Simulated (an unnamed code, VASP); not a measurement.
SnO2 in VASP and in the unnamed code

The input INCAR:

```
ALGO = Normal
EDIFF = 1E-7
ENCUT = 520
GGA = PE
ISIF = 2
ISMEAR = 0
LASPH = True
LCHARG = False
LREAL = False
LWAVE = False
NBANDS = 35
NELM = 60
PREC = Accurate
SIGMA = 0.05
```

Contents of KPOINTS:

```
k-points
0
Gamma
  6 6 8
```

POSCAR

```
SnO2
1.0
    4.8277932898      0.0000000000      0.0000000000
    0.0000000000      4.8278069739      0.0000000000
    0.0000000000      0.0000000000      3.2379014683
Sn O
2 4
Direct
    0.4940854925      0.4923786679      0.5000000000
    0.0059244324     -0.0076290438      0.0000000000
    0.3198566886      0.2980274934      0.0000000000
    0.8670746736      0.2585501715      0.5000000000
    0.1801064910      0.7979967874      0.5000000000
    0.6328885059      0.7585808775      0.0000000000
```

Input for the unnamed code:

```yaml
crystal:
  lattice:
    - [4.8277932898, 0.0, 0.0]
    - [0.0, 4.8278069739, 0.0]
    - [0.0, 0.0, 3.2379014683]
  atoms:
    - { symbol: Sn, position: [0.4940854925, 0.4923786679, 0.5] }
    - { symbol: Sn, position: [0.0059244324, -0.0076290438, 0.0] }
    - { symbol: O, position: [0.3198566886, 0.2980274934, 0.0] }
    - { symbol: O, position: [0.8670746736, 0.2585501715, 0.5] }
    - { symbol: O, position: [0.180106491, 0.7979967874, 0.5] }
    - { symbol: O, position: [0.6328885059, 0.7585808775, 0.0] }
basis:
  ecutwfc: 520.0
kpoints:
  mp_grid: { grid: [6, 6, 8] }
hamiltonian:
  xc: pbe
  pseudopotentials: { kind: paw, paw: { folder: soft_1 } }
scf:
  occupations: { method: gaussian, width: 0.05 }
output:
  forces: true
  stress: true
  eigenvalues: true
```

Change from the starting cell: mode 4 frozen in at +0.252 Å and mode 7 at -0.178 Å (largest displacements).

Alike in both runs: task single point; functional PBE; k mesh 6 × 6 × 8; occupations gaussian, width 0.05 eV; no spin polarisation.

|  | VASP | unnamed code |
| --- | --- | --- |
| version | VASP 6.6.1 | unnamed code |
| potentials or method | VASP PAW PBE potentials, release 64 (Sn_d, O) | scalar-relativistic, plane waves, PAW |
| plane-wave cutoff (eV) | 520 | 520 |
| valence electrons in the cell | 52 | 52 |

|  | VASP | unnamed code | unnamed code less VASP |
| --- | --- | --- | --- |
| gap on the k mesh at the Fermi level (eV) | 1.04 | 1.06 | +0.013 |
| least direct gap on the mesh (eV) | 1.17 | 1.18 | +0.012 |
| pressure (GPa) | -1.5 | -2.1 | -0.57 |
| traceless stress, the component that is largest in VASP (GPa) | -2.52 | -2.43 | +0.084 |
| rms of the force components (eV/Å) | 0.574 | 0.575 | +0.0010 |

Atom by atom the forces differ by 0.011 eV/Å (rms over components).

Run times:

|  | VASP | unnamed code |
| --- | --- | --- |
| wall time | not given | 30 s |
| run on | 1 core | 2 threads |
| processor | Intel Xeon 6975P-C (Granite Rapids) | Arm Neoverse N1 |
| launch command | `mpirun -np 1 vasp_std > vasp.out` | `dft run input.yaml --threads 2 --pin off --max-ram 4096MiB --backend cpu --events-out ev --progress --plain --runs-dir out` |

Each run was timed once on a host shared with other jobs, which can slow it. A run may also have computed things that aren't shown. The unnamed code was a development build.
